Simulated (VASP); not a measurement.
# InRh in VASP: single point with PBE

Aim: the single point of InRh with PBE.

Everything below comes from runs of VASP 6.6.1. Logs are shortened: lines on timing, memory, paths and dates and some standing lists are left out, and cuts for length are marked.

**1. The cell of the first run**

The cell holds a sheet with vacuum, 2 atoms: a = 4.425 Å, b = 4.425 Å, c = 23.800 Å, α = 90.00°, β = 90.00°, γ = 120.00°.

The cell was generated, and may not be a known phase.

**2. Single point, PBE**

The input, INCAR:

```
  ALGO = Normal
  DIPOL = 0.5 0.5 0.294
  EDIFF = 1E-6
  ENCUT = 400
  GGA = PE
  GGA_COMPAT = False
  IDIPOL = 3
  ISIF = 2
  ISMEAR = 0
  LASPH = True
  LCHARG = True
  LDIPOL = True
  LELF = True
  LREAL = False
  LVACPOTAV = True
  LVHAR = True
  LWAVE = False
  NBANDS = 21
  NELM = 120
  NELMDL = -8
  PREC = Accurate
  SIGMA = 0.1
```

The input, KPOINTS:

```
k-points
0
Gamma
  6 6 1
```

The input, POSCAR:

```
InRh
1.0
    4.4245984960      0.0000000000      0.0000000000
   -2.2122992480      3.8318146991      0.0000000000
    0.0000000000      0.0000000000     23.8000000000
In Rh
1 1
Direct
    0.0000000000      0.0000000000      0.2941176471
    0.6666666667      0.3333333333      0.2941176471
```

Potentials or basis: VASP PAW PBE potentials, release 64 (In_d, Rh_pv).

Command:

```
$ cat potpaw_PBE.64/In_d/POTCAR potpaw_PBE.64/Rh_pv/POTCAR > POTCAR
$ mpirun -np 1 vasp_std > vasp.out
```

OUTCAR:

```text
EDIFF = 1E-6
   ENCUT = 400
   GGA = PE
   ISIF = 2
   ISMEAR = 0
   LASPH = True
   LREAL = False
   NELM = 120
   NELMDL = -8
   PREC = Accurate

 ion  position               nearest neighbor table
   1  0.000  0.000  0.294-   2 2.55   2 2.55   2 2.55
   2  0.667  0.333  0.294-   1 2.55   1 2.55   1 2.55

  LATTYP: Found a hexagonal cell.
 ALAT       =     4.4245984960
 C/A-ratio  =     5.3790191407

  Lattice vectors:

 A1 = (   4.4245984960,   0.0000000000,   0.0000000000)
 A2 = (  -2.2122992480,   3.8318146991,   0.0000000000)
 A3 = (   0.0000000000,   0.0000000000,  23.8000000000)

Analysis of symmetry for initial positions (statically):
=====================================================================
 Subroutine PRICEL returns:
 Original cell was already a primitive cell.

 Routine SETGRP: Setting up the symmetry group for a
 hexagonal supercell.

 Subroutine GETGRP returns: Found 12 space group operations
 (whereof  6 operations were pure point group operations)
 out of a pool of 24 trial point group operations.

The static configuration has the point symmetry C_3v.
 The point group associated with its full space group is D_3h.

Analysis of symmetry for dynamics (positions and initial velocities):
=====================================================================
 Subroutine PRICEL returns:
 Original cell was already a primitive cell.

 Routine SETGRP: Setting up the symmetry group for a
 hexagonal supercell.

 Subroutine GETGRP returns: Found 12 space group operations
 (whereof  6 operations were pure point group operations)
 out of a pool of 24 trial point group operations.

The dynamic configuration has the point symmetry C_3v.
 The point group associated with its full space group is D_3h.

 Subroutine INISYM returns: Found 12 space group operations
 (whereof  6 operations are pure point group operations),
 and found     1 'primitive' translations

----------------------------------------------------------------------------------------

                                     Primitive cell

  volume of cell :     403.5109

  direct lattice vectors                    reciprocal lattice vectors
     4.424598496  0.000000000  0.000000000     0.226009208  0.130486477  0.000000000
    -2.212299248  3.831814699  0.000000000     0.000000000  0.260972954  0.000000000
     0.000000000  0.000000000 23.800000000     0.000000000  0.000000000  0.042016807

  length of vectors
     4.424598496  4.424598496 23.800000000     0.260972954  0.260972954  0.042016807

  position of ions in fractional coordinates (direct lattice)
     0.000000000  0.000000000  0.294117647
     0.666666667  0.333333333  0.294117647

  ion indices of the primitive-cell ions
   primitive index   ion index
                 1           1
                 2           2

----------------------------------------------------------------------------------------

 KPOINTS: k-points

Automatic generation of k-mesh.
 Grid dimensions read from file:
 generate k-points for:    6    6    1

 Generating k-lattice:

  Cartesian coordinates                     Fractional coordinates (reciprocal lattice)
     0.037668201  0.021747746  0.000000000     0.166666667  0.000000000  0.000000000
     0.000000000  0.043495492  0.000000000     0.000000000  0.166666667  0.000000000
     0.000000000  0.000000000  0.042016807     0.000000000  0.000000000  1.000000000

  Length of vectors
     0.043495492  0.043495492  0.042016807

  Shift w.r.t. Gamma in fractional coordinates (k-lattice)
     0.000000000  0.000000000  0.000000000

 Subroutine IBZKPT returns following result:
 ===========================================

 Found      7 irreducible k-points:

 Following reciprocal coordinates:
            Coordinates               Weight
  0.000000  0.000000  0.000000      1.000000
  0.166667 -0.000000  0.000000      6.000000
  0.333333  0.000000  0.000000      6.000000
  0.500000 -0.000000  0.000000      3.000000
  0.166667  0.166667  0.000000      6.000000
  0.333333  0.166667  0.000000     12.000000
  0.333333  0.333333  0.000000      2.000000
   k-points           NKPTS =      7   k-points in BZ     NKDIM =      7   number of bands    NBANDS=     21
   number of dos      NEDOS =    301   number of ions     NIONS =      2
   total plane-waves  NPLWV = 144000
   dimension x,y,z NGX =    30 NGY =   30 NGZ =  160
   dimension x,y,z NGXF=    60 NGYF=   60 NGZF=  320
   ions per type =               1   1
   NGX,Y,Z   is equivalent  to a cutoff of  11.27, 11.27, 11.18 a.u.
   NGXF,Y,Z  is equivalent  to a cutoff of  22.54, 22.54, 22.35 a.u.
 SYSTEM =  unknown system
   PREC   = accura    normal or accurate (medium, high low for compatibility)
   ISTART =      0    job   : 0-new  1-cont  2-samecut
   ICHARG =      2    charge: 1-file 2-atom 10-const
   ISPIN  =      1    spin polarized calculation?
   LNONCOLLINEAR =      F non collinear calculations
   LSORBIT =      F    spin-orbit coupling
   LASPH  =      T    aspherical Exc in radial PAW
   ENCUT  =  400.0 eV  29.40 Ry    5.42 a.u.   7.22  7.22 38.81*2*pi/ulx,y,z
   NELM   =    120;   NELMIN=  2; NELMDL= -8     # of ELM steps
   EDIFF  = 0.1E-05   stopping-criterion for ELM
   LREAL  =      F    real-space projection
   EDIFFG = 0.1E-04   stopping-criterion for IOM
   NSW    =      0    number of steps for IOM
   IBRION =     -1    ionic relax: 0-MD 1-quasi-New 2-CG
   NFREE  =      0    steps in history (QN), initial steepest desc. (CG)
   ISIF   =      2    stress and relaxation
   ISYM   =      2    0-nonsym 1-usesym 2-fastsym
   POTIM  = 0.5000    time-step for ionic-motion
   TEBEG  =    0.0;   TEEND  =   0.0 temperature during run
   PSTRESS=    0.0 pullay stress
   NELECT =      28.0000    total number of electrons
   NUPDOWN=      -1.0000    fix difference up-down
   EMIN   =  10.00;   EMAX   =-10.00  energy-range for DOS
   EFERMI =   0.00;   METHOD = LEGACY
   ISMEAR =     0;   SIGMA  =   0.10  broadening in eV -4-tet -1-fermi 0-gaus
   EFERMI_NEDOS =   21; number of points for ismear=-14 and -15
   IALGO  =     38    algorithm
   IMIX   =      4    mixing-type and parameters
     AMIX     =   0.40;   BMIX     =  1.00
     AMIX_MAG =   1.60;   BMIX_MAG =  1.00
  volume/ion in A,a.u.               =     201.76      1361.51
  Fermi-wavevector in a.u.,A,eV,Ry     =   0.672732  1.271280  6.157575  0.452569
  Thomas-Fermi vector in A             =   1.748941
   LORBIT       =      0    0 simple, 1 ext, 2 COOP (PROOUT), +10 PAW based schemes
   GGA     = PE    functional components
   LHFCALC =     F    Hartree Fock is set to
   AEXX    =    0.0000 exact exchange contribution
   IVDW    =     0    specifies the selected vdW correction
   LEPSILON=     F    determine dielectric tensor
   LRPA    =     F    only Hartree local field effects (RPA)
 non-spin polarized calculation
 Gauss-broadening in eV      SIGMA  =   0.10
  energy-cutoff  :      400.00
  volume of cell :      403.51
 maximum number of plane-waves:      7371
 NGX is ok and might be reduce to    30

 dipolmoment           0.000000      0.000000     -0.000011 electrons x Angstroem

 number of electron      27.9999997 magnetization

 dipolmoment           0.000000      0.000000      0.000000 electrons x Angstroem

 Free energy of the ion-electron system (eV)
  ---------------------------------------------------
  ext. energy  EPLUGINS =         0.00000000
  ---------------------------------------------------
  free energy    TOTEN  =        -7.41637015 eV

  energy without entropy =       -7.40739859  energy(sigma->0) =       -7.41188437

 E-fermi :  -3.2887     XC(G=0):  -1.8392

 val. band max:       -3.5556480885   @ k =   0.3333   0.0000   0.0000
 cond. band min:      -3.2622242452   @ k =   0.5000  -0.0000   0.0000
 fundamental gap:      0.2934238433
 Fermi energy:        -3.2886664064

 k-point     1 :       0.0000    0.0000    0.0000
  band No.  band energies     occupation
      1     -48.1800      2.00000
      2     -48.1800      2.00000
      3     -47.6432      2.00000
      4     -17.2909      2.00000
      5     -17.1965      2.00000
      6     -17.1965      2.00000
[... 13 lines left out ...]
     20       2.5387      0.00000
     21       2.5387      0.00000

 k-point     2 :       0.1667   -0.0000    0.0000
  band No.  band energies     occupation
      1     -48.1804      2.00000
      2     -48.1800      2.00000
      3     -47.6431      2.00000
      4     -17.2845      2.00000
      5     -17.1980      2.00000
      6     -17.1975      2.00000
[... 13 lines left out ...]
     20       1.7347      0.00000
     21       2.5154      0.00000

 k-point     3 :       0.3333    0.0000    0.0000
  band No.  band energies     occupation
      1     -48.1813      2.00000
      2     -48.1798      2.00000
      3     -47.6432      2.00000
      4     -17.2704      2.00000
      5     -17.2164      2.00000
      6     -17.2009      2.00000
[... 13 lines left out ...]
     20       2.5747      0.00000
     21       2.8358      0.00000

 k-point     4 :       0.5000   -0.0000    0.0000
  band No.  band energies     occupation
      1     -48.1817      2.00000
      2     -48.1797      2.00000
      3     -47.6431      2.00000
      4     -17.2600      2.00000
      5     -17.2355      2.00000
      6     -17.2024      2.00000
[... 13 lines left out ...]
     20       3.4281      0.00000
     21       3.6317      0.00000

 k-point     5 :       0.1667    0.1667    0.0000
  band No.  band energies     occupation
      1     -48.1809      2.00000
      2     -48.1799      2.00000
      3     -47.6431      2.00000
      4     -17.2743      2.00000
      5     -17.2068      2.00000
      6     -17.2020      2.00000
[... 13 lines left out ...]
     20       2.2958      0.00000
     21       2.9877      0.00000

 k-point     6 :       0.3333    0.1667    0.0000
  band No.  band energies     occupation
      1     -48.1816      2.00000
      2     -48.1799      2.00000
      3     -47.6431      2.00000
      4     -17.2613      2.00000
      5     -17.2306      2.00000
      6     -17.2063      2.00000
[... 13 lines left out ...]
     20       3.3113      0.00000
     21       3.4190      0.00000

 k-point     7 :       0.3333    0.3333    0.0000
  band No.  band energies     occupation
      1     -48.1817      2.00000
      2     -48.1801      2.00000
      3     -47.6431      2.00000
      4     -17.2562      2.00000
      5     -17.2357      2.00000
      6     -17.2093      2.00000
[... 13 lines left out ...]
     20       3.9311      0.00000
     21       4.1779      0.00000

------------------------ aborting loop because EDIFF is reached ----------------------------------------

  FORCE on cell =-STRESS in cart. coord.  units (eV):
  Direction    XX          YY          ZZ          XY          YZ          ZX
  --------------------------------------------------------------------------------------
  -------------------------------------------------------------------------------------
  Total       -0.0194692     -0.0194692     -0.1401576      0.0000000      0.0000000      0.0000000
  in kB       -0.0773041     -0.0773041     -0.5565085      0.0000000      0.0000000      0.0000000
  external PRESSURE =      -0.2370389 kB  Pullay stress =       0.0000000 kB

 VOLUME and BASIS-vectors are now :
 -----------------------------------------------------------------------------
  energy-cutoff  :      400.00
  volume of cell :      403.51
      direct lattice vectors                 reciprocal lattice vectors
     4.424598496  0.000000000  0.000000000     0.226009208  0.130486477  0.000000000
    -2.212299248  3.831814699  0.000000000     0.000000000  0.260972954  0.000000000
     0.000000000  0.000000000 23.800000000     0.000000000  0.000000000  0.042016807

 POSITION                                       TOTAL-FORCE (eV/Angst)
 -----------------------------------------------------------------------------------
      0.00000      0.00000      7.00000         0.000000     -0.000000      0.000000
      2.21230      1.27727      7.00000        -0.000000      0.000000     -0.000000
 -----------------------------------------------------------------------------------
    total drift:                               -0.000002      0.000001     -0.000057

  FREE ENERGIE OF THE ION-ELECTRON SYSTEM (eV)
  ---------------------------------------------------
  free  energy   TOTEN  =        -7.4163701451 eV

  energy  without entropy=       -7.4073985914  energy(sigma->0) =       -7.41188437

 vacuum level on the upper side and lower side of the slab         1.285         1.285
```

Wall time 1.8 min (1 thread of Intel Xeon 8481C, shared host); peak memory 0.38 GiB.

Results:

| Property | Result |
| --- | --- |
| Free energy | -7.4164 eV |
| Band gap on the k mesh | zero (filled and empty bands overlap) |

Caveat: spin-orbit coupling is left out, which moves the levels of the heavy elements.

The gap in the log of VASP goes by the Fermi energy; the results here count the filled bands.